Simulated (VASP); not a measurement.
# Si16Ge (a cell with a defect) in VASP: single point with PBE

Aim: the single point of Si16Ge (a cell with a defect) with PBE.

All numbers are computed with VASP 6.6.1; they aren't measurements. Logs are shortened: lines on timing, memory, paths and dates and some standing lists are left out, and cuts for length are marked.

**1. The cell of the first run**

The cell holds a defect, 17 atoms: a = 7.679 Å, b = 7.679 Å, c = 7.679 Å, α = 60.00°, β = 60.00°, γ = 60.00°.

**2. Single point, PBE**

The input, INCAR:

```
SYSTEM = Si16Ge
ALGO = Normal
EDIFF = 1E-6
ENCUT = 410
GGA = PE
GGA_COMPAT = .FALSE.
ISIF = 2
ISMEAR = 0
LASPH = .TRUE.
LCHARG = .FALSE.
LREAL = .FALSE.
LWAVE = .FALSE.
NBANDS = 53
NELM = 120
PREC = Accurate
SIGMA = 0.05
```

The input, KPOINTS:

```
k-points
0
G
  2 2 2
  0 0 0
```

The input, POSCAR:

```
Si16Ge
1.0
    0.0000000000      5.4300000000      5.4300000000
    5.4300000000      0.0000000000      5.4300000000
    5.4300000000      5.4300000000      0.0000000000
Si Ge
16 1
Direct
   -0.0238688766      0.0725744015     -0.0244753223
    0.1280825967      0.1376343462      0.1274382136
    0.0183736648     -0.0143653775      0.4978642726
    0.1280752302      0.1376164825      0.6066089319
    0.0125586556      0.5095744936      0.0122321363
    0.1027161142      0.6929186924      0.1020531308
    0.0126093002      0.5095741252      0.4654019337
    0.1595907919      0.6137655617      0.6132539595
    0.4984993554     -0.0144332413      0.0178151934
    0.6071957643      0.1376788214      0.1274285451
    0.4984950276     -0.0143972376      0.4978515654
    0.6494349908      0.0526068140      0.6488591160
    0.4660112339      0.5096011050      0.0121272560
    0.6137207182      0.6137494475      0.1590046961
    0.5230759669      0.4317888582      0.5224280847
    0.6136523941      0.6137662063      0.6133203499
    0.8137930939      0.5597798343      0.8130647330
```

Potentials or basis: VASP PAW PBE potentials, release 64 (Si, Ge_d).

Started as:

```console
> cat potpaw_PBE.64/Si/POTCAR potpaw_PBE.64/Ge_d/POTCAR > POTCAR
> mpirun -np 1 vasp_std > vasp.out
```

OUTCAR:

```text
SYSTEM = Si16Ge
   EDIFF = 1E-6
   ENCUT = 410
   GGA = PE
   ISIF = 2
   ISMEAR = 0
   LASPH = .TRUE.
   LREAL = .FALSE.
   NELM = 120
   PREC = Accurate

 ion  position               nearest neighbor table
   1  0.976  0.073  0.976-   4 2.34   2 2.35  10 2.35   6 2.38
   2  0.128  0.138  0.127-   9 2.33   3 2.33   5 2.33   1 2.35
   3  0.018  0.986  0.498-   2 2.33   4 2.33   8 2.33  12 2.34
   4  0.128  0.138  0.607-  11 2.33   3 2.33   7 2.33   1 2.34
   5  0.013  0.510  0.012-   6 2.32   2 2.33  17 2.44  14 2.51   8 2.51
   6  0.103  0.693  0.102-  13 2.32   5 2.32   7 2.32   1 2.38
   7  0.013  0.510  0.465-   6 2.32   4 2.33  17 2.44  16 2.51   8 2.51
   8  0.160  0.614  0.613-  15 2.31   3 2.33  17 2.44   5 2.51   7 2.51
   9  0.498  0.986  0.018-   2 2.33  10 2.33  14 2.33  12 2.34
  10  0.607  0.138  0.127-  11 2.33   9 2.33  13 2.33   1 2.35
  11  0.498  0.986  0.498-   4 2.33  10 2.33  16 2.33  12 2.34
  12  0.649  0.053  0.649-   3 2.34   9 2.34  11 2.34  15 2.38
  13  0.466  0.510  0.012-   6 2.32  10 2.33  17 2.44  14 2.51  16 2.51
  14  0.614  0.614  0.159-  15 2.31   9 2.33  17 2.44  13 2.51   5 2.51
  15  0.523  0.432  0.522-  14 2.31  16 2.31   8 2.31  12 2.38
  16  0.614  0.614  0.613-  15 2.31  11 2.33  17 2.44  13 2.51   7 2.51
  17  0.814  0.560  0.813-   8 2.44  16 2.44   7 2.44  14 2.44   5 2.44  13 2.44

  LATTYP: Found a face centered cubic cell.
 ALAT       =    10.8600000000

  Lattice vectors:

 A1 = (   0.0000000000,   5.4300000000,   5.4300000000)
 A2 = (   5.4300000000,   0.0000000000,   5.4300000000)
 A3 = (   5.4300000000,   5.4300000000,   0.0000000000)

Analysis of symmetry for initial positions (statically):
=====================================================================
 Subroutine PRICEL returns:
 Original cell was already a primitive cell.

 Routine SETGRP: Setting up the symmetry group for a
 face centered cubic supercell.

 Subroutine GETGRP returns: Found  1 space group operations
 (whereof  1 operations were pure point group operations)
 out of a pool of 48 trial point group operations.

The static configuration has the point symmetry C_1 .

Analysis of symmetry for dynamics (positions and initial velocities):
=====================================================================
 Subroutine PRICEL returns:
 Original cell was already a primitive cell.

 Routine SETGRP: Setting up the symmetry group for a
 face centered cubic supercell.

 Subroutine GETGRP returns: Found  1 space group operations
 (whereof  1 operations were pure point group operations)
 out of a pool of 48 trial point group operations.

[... 120 lines left out ...]
   ISYM   =      2    0-nonsym 1-usesym 2-fastsym
   POTIM  = 0.5000    time-step for ionic-motion
   TEBEG  =    0.0;   TEEND  =   0.0 temperature during run
   PSTRESS=    0.0 pullay stress
   NELECT =      78.0000    total number of electrons
   NUPDOWN=      -1.0000    fix difference up-down
   EMIN   =  10.00;   EMAX   =-10.00  energy-range for DOS
   EFERMI =   0.00;   METHOD = LEGACY
   ISMEAR =     0;   SIGMA  =   0.05  broadening in eV -4-tet -1-fermi 0-gaus
   EFERMI_NEDOS =   21; number of points for ismear=-14 and -15
   IALGO  =     38    algorithm
   IMIX   =      4    mixing-type and parameters
     AMIX     =   0.40;   BMIX     =  1.00
     AMIX_MAG =   1.60;   BMIX_MAG =  1.00
  volume/ion in A,a.u.               =      18.84       127.11
  Fermi-wavevector in a.u.,A,eV,Ry     =   1.022421  1.932096 14.222785  1.045345
  Thomas-Fermi vector in A             =   2.156100
   LORBIT       =      0    0 simple, 1 ext, 2 COOP (PROOUT), +10 PAW based schemes
   GGA     = PE    functional components
   LHFCALC =     F    Hartree Fock is set to
   AEXX    =    0.0000 exact exchange contribution
   IVDW    =     0    specifies the selected vdW correction
   LEPSILON=     F    determine dielectric tensor
   LRPA    =     F    only Hartree local field effects (RPA)
 non-spin polarized calculation
 Gauss-broadening in eV      SIGMA  =   0.05
  energy-cutoff  :      410.00
  volume of cell :      320.21
 maximum number of plane-waves:      6062
 NGX is ok and might be reduce to    54

 number of electron      78.0000004 magnetization

 Free energy of the ion-electron system (eV)
  ---------------------------------------------------
  ext. energy  EPLUGINS =         0.00000000
  ---------------------------------------------------
  free energy    TOTEN  =       -86.34957197 eV

  energy without entropy =      -86.34816977  energy(sigma->0) =      -86.34887087

 E-fermi :   6.6387     XC(G=0):  -9.7729

 val. band max:        6.5727907264   @ k =   0.0000   0.5000   0.0000
 cond. band min:       6.7139559787   @ k =   0.0000   0.0000   0.0000
 fundamental gap:      0.1411652523
 Fermi energy:         6.6386642454

 k-point     1 :       0.0000    0.0000    0.0000
  band No.  band energies     occupation
      1     -17.9169      2.00000
      2     -17.9168      2.00000
      3     -17.7872      2.00000
      4     -17.7872      2.00000
      5     -17.7818      2.00000
      6      -6.3451      2.00000
[... 421 lines left out ...]
     50      10.3960      0.00000
     51      10.4204      0.00000
 [bands above 51 left out]

------------------------ aborting loop because EDIFF is reached ----------------------------------------

  FORCE on cell =-STRESS in cart. coord.  units (eV):
  Direction    XX          YY          ZZ          XY          YZ          ZX
  --------------------------------------------------------------------------------------
  -------------------------------------------------------------------------------------
  Total       10.8901609     10.8881533     10.8913045      1.3006597      1.3012568     -1.3025727
  in kB       54.4898229     54.4797776     54.4955446      6.5079589      6.5109463     -6.5175305
  external PRESSURE =      54.4883817 kB  Pullay stress =       0.0000000 kB

 VOLUME and BASIS-vectors are now :
 -----------------------------------------------------------------------------
  energy-cutoff  :      410.00
  volume of cell :      320.21
      direct lattice vectors                 reciprocal lattice vectors
     0.000000000  5.430000000  5.430000000    -0.092081031  0.092081031  0.092081031
     5.430000000  0.000000000  5.430000000     0.092081031 -0.092081031  0.092081031
     5.430000000  5.430000000  0.000000000     0.092081031  0.092081031 -0.092081031

 POSITION                                       TOTAL-FORCE (eV/Angst)
 -----------------------------------------------------------------------------------
      5.69118     10.59749      5.69447         0.013415     -0.013199      0.013142
      1.43934      1.38748      1.44284        -0.014664      0.001277     -0.016354
      8.05540      2.80317      5.45177         0.003471     -0.002899      0.014260
      4.04114      3.98934      1.44271        -0.000515      0.013547     -0.014692
      2.83341      0.13461      2.83518        -0.010280      0.006456     -0.005483
      4.31670      1.11190      4.32030         0.008920     -0.006377      0.002789
[... 9 lines left out ...]
      6.66308      6.66246      6.66488         0.014286      0.002312      0.019319
      7.45455      8.83384      7.45850         0.002667     -0.002458      0.001989
 -----------------------------------------------------------------------------------
    total drift:                                0.000115     -0.000131      0.000081

  FREE ENERGIE OF THE ION-ELECTRON SYSTEM (eV)
  ---------------------------------------------------
  free  energy   TOTEN  =       -86.3495719690 eV

  energy  without entropy=      -86.3481697694  energy(sigma->0) =      -86.34887087
```

OSZICAR:

```text
N       E                     dE             d eps       ncg     rms          rms(c)
DAV:   1     0.348252149579E+03    0.34825E+03   -0.26024E+04  1008   0.136E+03
DAV:   2    -0.310342917469E+02   -0.37929E+03   -0.35278E+03   936   0.324E+02
DAV:   3    -0.850037226870E+02   -0.53969E+02   -0.51488E+02  1050   0.934E+01
DAV:   4    -0.877649227665E+02   -0.27612E+01   -0.27297E+01  1056   0.251E+01
DAV:   5    -0.878578075616E+02   -0.92885E-01   -0.92680E-01  1112   0.430E+00    0.142E+01
DAV:   6    -0.867869009422E+02    0.10709E+01   -0.71122E-01  1011   0.255E+00    0.856E+00
DAV:   7    -0.863429955625E+02    0.44391E+00   -0.12003E+00  1016   0.334E+00    0.653E-01
DAV:   8    -0.863469764007E+02   -0.39808E-02   -0.89208E-02  1011   0.123E+00    0.406E-01
DAV:   9    -0.863486195787E+02   -0.16432E-02   -0.65874E-03  1120   0.344E-01    0.213E-01
DAV:  10    -0.863493435172E+02   -0.72394E-03   -0.12362E-03  1003   0.117E-01    0.890E-02
DAV:  11    -0.863495541923E+02   -0.21068E-03   -0.29764E-04  1000   0.792E-02    0.304E-02
DAV:  12    -0.863495693237E+02   -0.15131E-04   -0.22572E-05  1067   0.228E-02    0.890E-03
DAV:  13    -0.863495711714E+02   -0.18478E-05   -0.57713E-06  1016   0.978E-03    0.251E-03
DAV:  14    -0.863495719690E+02   -0.79752E-06   -0.12900E-06   659   0.529E-03
   1 F= -.86349572E+02 E0= -.86348871E+02  d E =-.140220E-02
```

stdout:

```text
POSCAR found type information on POSCAR SiGe
 POSCAR found :  2 types and      17 ions
 scaLAPACK will be used
 -----------------------------------------------------------------------------
|                                                                             |
|                                                                             |
|     You have a (more or less) 'large supercell' and for larger cells it     |
|     might be more efficient to use real-space projection operators.         |
|     Therefore, try LREAL= Auto in the INCAR file.                           |
|     Mind: For very accurate calculation, you might also keep the            |
|     reciprocal projection scheme (i.e. LREAL=.FALSE.).                      |
|                                                                             |
 -----------------------------------------------------------------------------

 LDA part: xc-table for (Slater+PW92), standard interpolation
 POSCAR, INCAR and KPOINTS ok, starting setup
 FFT: planning ... GRIDC
 FFT: planning ... GRID_SOFT
 FFT: planning ... GRID
 WAVECAR not read
 entering main loop
```

Wall time 2.9 min (1 thread of Intel Xeon 8481C, shared host); peak memory 0.41 GiB.

What came out:

| Property | Result |
| --- | --- |
| Free energy | -86.3496 eV |
| Pressure | 5.4 GPa |
| Largest force | 0.025 eV/Å |
| Band gap on the k mesh | 0.14 eV |

Forces in eV/Å, atoms in the order of the input:
```
Si   0.013 -0.013  0.013
Si  -0.015  0.001 -0.016
Si   0.003 -0.003  0.014
Si  -0.001  0.014 -0.015
Si  -0.010  0.006 -0.005
Si   0.009 -0.006  0.003
Si  -0.007  0.009 -0.006
Si   0.016 -0.017 -0.001
Si   0.017 -0.007  0.007
Si  -0.017  0.018 -0.003
Si   0.006 -0.015  0.005
Si  -0.015  0.015 -0.015
Si  -0.009  0.007 -0.008
Si  -0.002 -0.015  0.018
Si  -0.006  0.009 -0.012
Si   0.014  0.002  0.019
Ge   0.003 -0.002  0.002
```

Stress tensor (GPa, compression positive):
```
 5.45  0.65 -0.65
 0.65  5.45  0.65
-0.65  0.65  5.45
```

Caveat: the k points lie up to 0.50 Å⁻¹ apart.
